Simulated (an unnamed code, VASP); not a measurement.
**One calculation of As2Se, two programs**

```
CELL_PARAMETERS angstrom
0.00000 4.17937 4.17937
4.17937 0.00000 4.17937
4.17937 4.17937 0.00000
ATOMIC_POSITIONS crystal
As 0.12500 0.12500 0.12500
As 0.62500 0.12500 0.12500
As 0.12500 0.12500 0.62500
As 0.12500 0.62500 0.12500
Se 0.50000 0.50000 0.50000
Se 0.75000 0.75000 0.75000
```

Change from the starting cell: species swapped into the HoPt2 type (Fd-3m, No. 227).

Alike in both runs: task relaxation of cell and atoms; functional PBE; k mesh 4 × 4 × 4; occupations gaussian, width 0.1 eV; no spin polarisation.

```csv
,VASP,unnamed code
version,VASP 6.6.1,unnamed code
potentials or method,"VASP PAW PBE potentials, release 64 (As, Se), cutoff 600 eV","scalar-relativistic, plane waves, PAW"
valence electrons in the cell,32,92
```

|  | VASP | unnamed code | unnamed code less VASP |
| --- | --- | --- | --- |
| gap on the k mesh at the Fermi level, each at its own relaxed structure (eV) | none | none | - |
| relaxed volume (Å³/atom) | 20.41 | 20.41 | -0.005 |
| relaxed length of the cell vector where the two differ most in proportion (Å) | 5.574 | 5.574 | -0.0005 |

A gap of «none» marks a metal or a gap that the smearing closes. VASP's potentials hold 32 valence electrons a cell and the unnamed code's 92, so a difference there can come from the potentials and not from the codes.

Noted on VASP's run: the volume moved by over 15 %.

Run times:

- unnamed code: 49 s of wall time on 1 thread of an Intel Xeon at 2.5 GHz (Skylake/Cascade Lake), started by `dft run input.yaml --threads 1 --pin off --max-ram 2560MiB --backend cpu --events-out ev --progress --plain --runs-dir out`.

Each time is that of a single run on a host shared with other jobs, which can slow it. The unnamed code's time covers its whole relaxation, of 5 steps. The unnamed code was a development build.
